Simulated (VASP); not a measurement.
Wanted: the native input for a VASP 6.6.1 run.

```yaml
Task: single point
Functional: PBE
Potentials_or_basis: VASP PAW PBE potentials, release 64 (Sn_d, Ge_d, P)
Cutoff: 500 eV
k_mesh: 3 × 3 × 3
Occupations: gaussian, width 0.2 eV
Spin: no spin polarisation
Dipole_correction: no
Further_INCAR_settings: ALGO = Normal; EDIFF = 1e-06; NBANDS = 39
```

The structure of SnGeP6 lies in POSCAR:

```
SnGeP6
1.0
    5.5742560491      0.0000000000      0.0000000000
   -2.7871280245      4.8274473457      0.0000000000
    0.0000000000      0.0000000000      6.5495603497
Sn Ge P
1 1 6
Direct
    0.0000000000      0.0000000000      0.5000000000
    0.3333333333      0.6666666667      0.0000000000
   -0.1203166002      0.6245454497      0.1585541993
   -0.1203166002      0.2551379501      0.8414458007
    0.3754545503      1.1203166002      0.8414458007
    0.3754545503      0.2551379501      0.1585541993
    0.7448620499      1.1203166002      0.1585541993
    0.7448620499      0.6245454497      0.8414458007
```

The cell was generated, and may not be a known phase.

The input as run:

INCAR

```
ALGO = Normal ; EDIFF = 1E-6
ENCUT = 500 ; GGA = PE
GGA_COMPAT = False ; ISIF = 2
ISMEAR = 0 ; LASPH = True
LCHARG = False ; LREAL = False
LWAVE = False ; NBANDS = 39
NELM = 120 ; PREC = Accurate
SIGMA = 0.2
```

KPOINTS

```
k-points
0
Gamma
  3 3 3
```

Potentials or basis: VASP PAW PBE potentials, release 64 (Sn_d, Ge_d, P).

Run with:

```console
$ cat potpaw_PBE.64/Sn_d/POTCAR potpaw_PBE.64/Ge_d/POTCAR potpaw_PBE.64/P/POTCAR > POTCAR
$ mpirun -np 1 vasp_std > vasp.out
```

Results of the run:

| Quantity | Value |
| --- | --- |
| Pressure | 0.0 GPa |
| Largest force | 0.056 eV/Å |
| Band gap on the k mesh | zero (bands 29 and 30 overlap by 1.35 eV) |

Caveat: the k points lie up to 0.43 Å⁻¹ apart, too coarse for converged energies and pressures of a metal; spin-orbit coupling is left out, which moves the levels of the heavy elements.

Wall time 2.1 min on 1 thread of Intel Xeon 8481C, on a shared host, peak memory 0.29 GiB.
